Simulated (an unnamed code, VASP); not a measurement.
NaNiS2O8 in VASP and in the unnamed code

File POSCAR:

```
NaNiS2O8
1.0
    4.0333616100      2.5950312800      0.0000000000
    4.0333616100     -2.5950312800      0.0000000000
    0.2341864200      0.0000000000     -7.1727459300
Ni S Na O
1 2 1 8
Direct
    0.0000000000      0.0000000000      0.0000000000
    0.3619000000      0.3619000000      0.7784000000
    0.6381000000      0.6381000000      0.2216000000
    0.0000000000      0.0000000000      0.5000000000
    0.2401000000      0.2401000000      0.9378000000
    0.7599000000      0.7599000000      0.0622000000
    0.2886000000      0.2886000000      0.5979000000
    0.7114000000      0.7114000000      0.4021000000
    0.7028000000      0.2360000000      0.7974000000
    0.7640000000      0.2972000000      0.2026000000
    0.2972000000      0.7640000000      0.2026000000
    0.2360000000      0.7028000000      0.7974000000
```

The input INCAR.step1:

```
PREC = Accurate ; ENCUT = 970
ISMEAR = -1 ; SIGMA = 0.1
LREAL = F ; LASPH = T
NELM = 120 ; NBANDS = 56
GGA = PE ; ALGO = Normal
EDIFF = 1E-5 ; LWAVE = T
LCHARG = F ; GGA_COMPAT = F
```

The input INCAR.step2:

```
PREC = Accurate ; ENCUT = 970
EDIFF = 1E-6 ; ISMEAR = -1
SIGMA = 0.1 ; LREAL = F
LASPH = T ; NELM = 120
ALGO = Normal ; ISIF = 2
LWAVE = F ; LCHARG = T
METAGGA = R2SCAN ; LMIXTAU = T
LELF = T ; LVHAR = T
NBANDS = 56 ; ISTART = 1
GGA_COMPAT = F
```

Contents of KPOINTS:

```
regular mesh
0
Gamma
  5 5 3
```

Input for the unnamed code:

```yaml
crystal:
  lattice:
    - [4.03336161, 2.59503128, 0.0]
    - [4.03336161, -2.59503128, 0.0]
    - [0.23418642, 0.0, -7.17274593]
  atoms:
    - { symbol: Ni, position: [0.0, 0.0, 0.0] }
    - { symbol: S, position: [0.3619, 0.3619, 0.7784] }
    - { symbol: S, position: [0.6381, 0.6381, 0.2216] }
    - { symbol: Na, position: [0.0, 0.0, 0.5] }
    - { symbol: O, position: [0.2401, 0.2401, 0.9378] }
    - { symbol: O, position: [0.7599, 0.7599, 0.0622] }
    - { symbol: O, position: [0.2886, 0.2886, 0.5979] }
    - { symbol: O, position: [0.7114, 0.7114, 0.4021] }
    - { symbol: O, position: [0.7028, 0.236, 0.7974] }
    - { symbol: O, position: [0.764, 0.2972, 0.2026] }
    - { symbol: O, position: [0.2972, 0.764, 0.2026] }
    - { symbol: O, position: [0.236, 0.7028, 0.7974] }
  symmetry: { tolerance: 0.0003 }
kpoints:
  mp_grid: { grid: [5, 5, 3], shift: [0, 0, 0] }
  band_path:
    path:
      - [0.0, 0.0, 0.0]
      - [0.35359853, -0.35359853, 0.0]
      - [-0.35359853, -0.64640147, 0.0]
      - [-0.5, -0.5, 0.0]
      - [0.0, 0.0, 0.0]
      - [-0.5, -0.5, -0.5]
      - [-0.34979857, -0.65020143, -0.5]
      - [0.34979857, -0.34979857, -0.5]
      - [0.0, 0.0, -0.5]
      - [0.0, 0.0, 0.0]
      - [0.0, -0.5, -0.5]
    npoints: 6
magnetization:
  spin_polarized: false
scf:
  occupations: { method: fermi_dirac }
  lower_state_search: "off"
  max_iter: 200
hamiltonian:
  pseudopotentials: { kind: paw }
  xc: r2scan
basis:
  ecutwfc: 500
  fft_grid_basis: typed
output:
  forces: true
  stress: true
  eigenvalues: true
  populations: true
  elf: true
  write_potential: true
  volumetric_format: npy
  dos:
    e_range: [-12, 8]
    de: 0.05
    projected: { site_lists: { Na: [Na], Ni: [Ni], O: [O], S: [S] } }
checkpoint:
  read: saved_state
```

Alike in both runs: task single point; functional r2SCAN; k mesh 5 × 5 × 3; no spin polarisation.

|  | VASP | unnamed code |
| --- | --- | --- |
| version | VASP 6.6.1 | unnamed code |
| potentials or method | VASP PAW PBE potentials, release 64 (Ni_sv_GW, S, Na_sv, O), cutoff 970 eV | PAW plane waves |
| occupations | fermi-dirac, width 0.1 eV | fermi-dirac |
| valence electrons in the cell | 87 | 87 |

```csv
,VASP,unnamed code,unnamed code less VASP
pressure (GPa),-5.1,-3.9,+1.18
"traceless stress, the component that is largest in VASP (GPa)",-0.92,-0.97,-0.050
rms of the force components (eV/Å),0.282,0.336,+0.0541
```

VASP's potentials were made for PBE, not for r2SCAN. Atom by atom the forces differ by 0.119 eV/Å (rms over components).
